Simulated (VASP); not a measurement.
# Nb (Im-3m) in VASP: a series of runs

Runs on Nb. Level: PBEsol. Tasks: relaxation of cell and atoms, single point.

Program: VASP 6.6.1. These are calculated values, not measurements. Logs are shortened: lines on timing, memory, paths and dates and some standing lists are left out, and cuts for length are marked.

## 1. The cell of the first run

It takes space group Im-3m (No. 229, cubic). The conventional cell has a = 3.272 Å, b = 3.272 Å, c = 3.272 Å, α = 90.00°, β = 90.00°, γ = 90.00°. Nb (site symmetry m-3m) has 14 Nb at 2.83 to 3.27 Å within 3.7 Å.

## 2. Relaxation of cell and atoms, PBEsol

Contents of INCAR:

```
PREC = Accurate
ENCUT = 500
EDIFF = 1E-7
ISMEAR = -1
SIGMA = 0.15
LREAL = False
LASPH = True
NELM = 120
ALGO = Normal
ISIF = 3
LWAVE = False
LCHARG = False
GGA = PS
IBRION = 2
NSW = 80
EDIFFG = -0.001
GGA_COMPAT = False
NELMIN = 4
```

Contents of KPOINTS:

```
Automatic mesh
0
Gamma
  16 16 16
```

Contents of POSCAR:

```
Nb
1.0
   -1.6362360985      1.6362360985      1.6362360985
    1.6362360985     -1.6362360985      1.6362360985
    1.6362360985      1.6362360985     -1.6362360985
Nb
1
Direct
    0.0000000000      0.0000000000      0.0000000000
```

Potentials or basis: VASP PAW PBE potentials, release 64 (Nb_sv).

Started as:

```bash
> cat potpaw_PBE.64/Nb_sv/POTCAR > POTCAR
> mpirun -np 1 vasp_std > vasp.out
```

OUTCAR:

```text
PREC = Accurate
   ENCUT = 500
   EDIFF = 1E-7
   ISMEAR = -1
   LREAL = False
   LASPH = True
   NELM = 120
   ISIF = 3
   GGA = PS
   IBRION = 2
   NSW = 80
   EDIFFG = -0.001
   NELMIN = 4

 ion  position               nearest neighbor table
   1  0.000  0.000  0.000-

  LATTYP: Found a body centered cubic cell.
 ALAT       =     3.2724721970

  Lattice vectors:

 A1 = (  -1.6362360985,   1.6362360985,   1.6362360985)
 A2 = (   1.6362360985,  -1.6362360985,   1.6362360985)
 A3 = (   1.6362360985,   1.6362360985,  -1.6362360985)

Analysis of symmetry for initial positions (statically):
=====================================================================
 Subroutine PRICEL returns:
 Original cell was already a primitive cell.

 Routine SETGRP: Setting up the symmetry group for a
 body centered cubic supercell.

 Subroutine GETGRP returns: Found 48 space group operations
 (whereof 48 operations were pure point group operations)
 out of a pool of 48 trial point group operations.

The static configuration has the point symmetry O_h .

Analysis of symmetry for dynamics (positions and initial velocities):
=====================================================================
 Subroutine PRICEL returns:
 Original cell was already a primitive cell.

 Routine SETGRP: Setting up the symmetry group for a
 body centered cubic supercell.

 Subroutine GETGRP returns: Found 48 space group operations
 (whereof 48 operations were pure point group operations)
 out of a pool of 48 trial point group operations.

The dynamic configuration has the point symmetry O_h .

 Subroutine INISYM returns: Found 48 space group operations
 (whereof 48 operations are pure point group operations),
 and found     1 'primitive' translations

----------------------------------------------------------------------------------------

                                     Primitive cell

  volume of cell :      17.5226

  direct lattice vectors                    reciprocal lattice vectors
    -1.636236098  1.636236098  1.636236098     0.000000000  0.305579372  0.305579372
     1.636236098 -1.636236098  1.636236098     0.305579372  0.000000000  0.305579372
     1.636236098  1.636236098 -1.636236098     0.305579372  0.305579372  0.000000000

  length of vectors
     2.834044056  2.834044056  2.834044056     0.432154493  0.432154493  0.432154493

  position of ions in fractional coordinates (direct lattice)
     0.000000000  0.000000000  0.000000000

  ion indices of the primitive-cell ions
   primitive index   ion index
                 1           1

----------------------------------------------------------------------------------------

 KPOINTS: Automatic mesh

Automatic generation of k-mesh.
 Grid dimensions read from file:
 generate k-points for:   16   16   16

 Generating k-lattice:

  Cartesian coordinates                     Fractional coordinates (reciprocal lattice)
     0.000000000  0.019098711  0.019098711     0.062500000  0.000000000  0.000000000
     0.019098711  0.000000000  0.019098711     0.000000000  0.062500000  0.000000000
     0.019098711  0.019098711  0.000000000     0.000000000  0.000000000  0.062500000

  Length of vectors
     0.027009656  0.027009656  0.027009656

  Shift w.r.t. Gamma in fractional coordinates (k-lattice)
     0.000000000  0.000000000  0.000000000

 Subroutine IBZKPT returns following result:
 ===========================================

 Found    145 irreducible k-points:

 Following reciprocal coordinates:
            Coordinates               Weight
  0.000000  0.000000  0.000000      1.000000
  0.062500  0.000000  0.000000     12.000000
  0.125000  0.000000  0.000000     12.000000
  0.187500  0.000000  0.000000     12.000000
  0.250000  0.000000  0.000000     12.000000
  0.312500  0.000000  0.000000     12.000000
[... 16 lines left out ...]
  0.187500  0.187500  0.000000     24.000000
  0.250000  0.187500  0.000000     48.000000
 [... further k-points ...]
   k-points           NKPTS =    145   k-points in BZ     NKDIM =    145   number of bands    NBANDS=     10
   number of dos      NEDOS =    301   number of ions     NIONS =      1
   total plane-waves  NPLWV =  13824
   dimension x,y,z NGX =    24 NGY =   24 NGZ =   24
   dimension x,y,z NGXF=    48 NGYF=   48 NGZF=   48
   ions per type =               1
   NGX,Y,Z   is equivalent  to a cutoff of  14.08, 14.08, 14.08 a.u.
   NGXF,Y,Z  is equivalent  to a cutoff of  28.16, 28.16, 28.16 a.u.
 SYSTEM =  unknown system
   PREC   = accura    normal or accurate (medium, high low for compatibility)
   ISTART =      0    job   : 0-new  1-cont  2-samecut
   ICHARG =      2    charge: 1-file 2-atom 10-const
   ISPIN  =      1    spin polarized calculation?
   LNONCOLLINEAR =      F non collinear calculations
   LSORBIT =      F    spin-orbit coupling
   LASPH  =      T    aspherical Exc in radial PAW
   ENCUT  =  500.0 eV  36.75 Ry    6.06 a.u.   5.17  5.17  5.17*2*pi/ulx,y,z
   NELM   =    120;   NELMIN=  4; NELMDL= -5     # of ELM steps
   EDIFF  = 0.1E-06   stopping-criterion for ELM
   LREAL  =      F    real-space projection
   EDIFFG = -.1E-02   stopping-criterion for IOM
   NSW    =     80    number of steps for IOM
   IBRION =      2    ionic relax: 0-MD 1-quasi-New 2-CG
   NFREE  =      1    steps in history (QN), initial steepest desc. (CG)
   ISIF   =      3    stress and relaxation
   ISYM   =      2    0-nonsym 1-usesym 2-fastsym
   POTIM  = 0.5000    time-step for ionic-motion
   TEBEG  =    0.0;   TEEND  =   0.0 temperature during run
   PSTRESS=    0.0 pullay stress
   NELECT =      13.0000    total number of electrons
   NUPDOWN=      -1.0000    fix difference up-down
   EMIN   =  10.00;   EMAX   =-10.00  energy-range for DOS
   EFERMI =   0.00;   METHOD = LEGACY
   ISMEAR =    -1;   SIGMA  =   0.15  broadening in eV -4-tet -1-fermi 0-gaus
   EFERMI_NEDOS =   21; number of points for ismear=-14 and -15
   IALGO  =     38    algorithm
   IMIX   =      4    mixing-type and parameters
     AMIX     =   0.40;   BMIX     =  1.00
     AMIX_MAG =   1.60;   BMIX_MAG =  1.00
  volume/ion in A,a.u.               =      17.52       118.25
  Fermi-wavevector in a.u.,A,eV,Ry     =   1.482029  2.800628 29.883964  2.196409
  Thomas-Fermi vector in A             =   2.595866
   LORBIT       =      0    0 simple, 1 ext, 2 COOP (PROOUT), +10 PAW based schemes
   GGA     = PS    functional components
   LHFCALC =     F    Hartree Fock is set to
   AEXX    =    0.0000 exact exchange contribution
   IVDW    =     0    specifies the selected vdW correction
   LEPSILON=     F    determine dielectric tensor
   LRPA    =     F    only Hartree local field effects (RPA)
 conjugate gradient relaxation of ions
 non-spin polarized calculation
  energy-cutoff  :      500.00
  volume of cell :       17.52
 maximum number of plane-waves:       466
 NGX is ok and might be reduce to    24

--------------------------------------- Ionic step        1  -------------------------------------------

 number of electron      13.0000001 magnetization

 Free energy of the ion-electron system (eV)
  ---------------------------------------------------
  ext. energy  EPLUGINS =         0.00000000
  ---------------------------------------------------
  free energy    TOTEN  =       -11.00505001 eV

  energy without entropy =      -10.90739795  energy(sigma->0) =      -10.95622398

------------------------ aborting loop because EDIFF is reached ----------------------------------------

  FORCE on cell =-STRESS in cart. coord.  units (eV):
  Direction    XX          YY          ZZ          XY          YZ          ZX
  --------------------------------------------------------------------------------------
  -------------------------------------------------------------------------------------
  Total       -0.0107043     -0.0107043     -0.0107043     -0.0000000     -0.0000000      0.0000000
  in kB       -0.9787522     -0.9787522     -0.9787522     -0.0000000     -0.0000000      0.0000000
  external PRESSURE =      -0.9787522 kB  Pullay stress =       0.0000000 kB
[... 55 lines left out ...]
  energy  without entropy=      -10.9075774136  energy(sigma->0) =      -10.95630909

--------------------------------------- Ionic step        3  -------------------------------------------

 number of electron      13.0000001 magnetization

 Free energy of the ion-electron system (eV)
  ---------------------------------------------------
  ext. energy  EPLUGINS =         0.00000000
  ---------------------------------------------------
  free energy    TOTEN  =       -11.00505223 eV

  energy without entropy =      -10.90745924  energy(sigma->0) =      -10.95625573

 E-fermi :  11.4765     XC(G=0): -12.7745

 val. band max:       11.4627462758   @ k =  -0.3125   0.3125   0.0625
 cond. band min:      11.4789085057   @ k =  -0.1875   0.1875   0.0625
 fundamental gap:      0.0161622299
 Fermi energy:        11.4765247335

 k-point     1 :       0.0000    0.0000    0.0000
  band No.  band energies     occupation
      1     -42.7884      2.00000
      2     -18.0411      2.00000
      3     -18.0411      2.00000
      4     -18.0411      2.00000
      5       5.4173      2.00000
      6      11.8005      0.20688
      7      11.8005      0.20688
      8      11.8005      0.20688
      9      14.8044      0.00000
     10      14.8044      0.00000
[... 287 lines left out ...]
 k-point    24 :       0.2500    0.1875    0.0000
  band No.  band energies     occupation
      1     -42.5437      2.00000
      2     -19.2143      2.00000
      3     -18.5253      2.00000
      4     -18.1714      2.00000
      5       8.6515      2.00000
      6      10.0878      1.99981
      7      11.0213      1.90827
      8      14.2173      0.00000
      9      15.6270      0.00000
     10      17.5903      0.00000

 [... further k-points ...]

------------------------ aborting loop because EDIFF is reached ----------------------------------------

  FORCE on cell =-STRESS in cart. coord.  units (eV):
  Direction    XX          YY          ZZ          XY          YZ          ZX
  --------------------------------------------------------------------------------------
  -------------------------------------------------------------------------------------
  Total        0.0005446      0.0005446      0.0005446      0.0000000      0.0000000     -0.0000000
  in kB        0.0498205      0.0498205      0.0498205      0.0000000      0.0000000     -0.0000000
  external PRESSURE =       0.0498205 kB  Pullay stress =       0.0000000 kB
[... 16 lines left out ...]
  FREE ENERGIE OF THE ION-ELECTRON SYSTEM (eV)
  ---------------------------------------------------
  free  energy   TOTEN  =       -11.0050522280 eV

  energy  without entropy=      -10.9074592382  energy(sigma->0) =      -10.95625573

 reached required accuracy - stopping structural energy minimisation
```

Run time: 42 s. Hardware: 1 thread of Intel Xeon 8481C, shared host; peak memory 0.16 GiB.

What came out:

* Free energy: -11.0051 eV
* Relaxed volume: 17.51 Å³/atom
* Relaxed cell: a = 2.834 Å, b = 2.834 Å, c = 2.834 Å, α = 109.47°, β = 109.47°, γ = 109.47°
* Space group after relaxing (to 0.1 Å): Im-3m (No. 229)
* Energy gained by relaxing: 0.0 meV/atom
* Ionic steps: 3
* Pressure after relaxing: 0.0 GPa
* Band gap on the k mesh: zero (an odd number of electrons rules out a gap without spin polarisation)

Final structure:
```
Nb
1.0
    -1.63597    1.63597    1.63597
     1.63597   -1.63597    1.63597
     1.63597    1.63597   -1.63597
Nb
1
Direct
  0.00000 0.00000 0.00000
```

Levels at points of the mesh, in eV from the Fermi level:
```
           k point  band 2  band 3  band 4  band 5  band 6  band 7  band 8  band 9  band 10
(0.00, 0.00, 0.00)  -29.52  -29.52  -29.52   -6.06    0.32    0.32    0.32    3.33     3.33
(0.50, 0.00, 0.00)  -31.01  -29.99  -29.53   -3.89   -1.78    2.39    3.38    4.09     6.62
(0.50, 0.50, 0.50)  -30.53  -30.53  -30.53   -3.94   -3.94    5.80    5.80    5.80     9.25
```

Caveat: the PAW data sets were made with another functional, which shifts forces and pressure a little.

(Continued in part 2 of 2.)
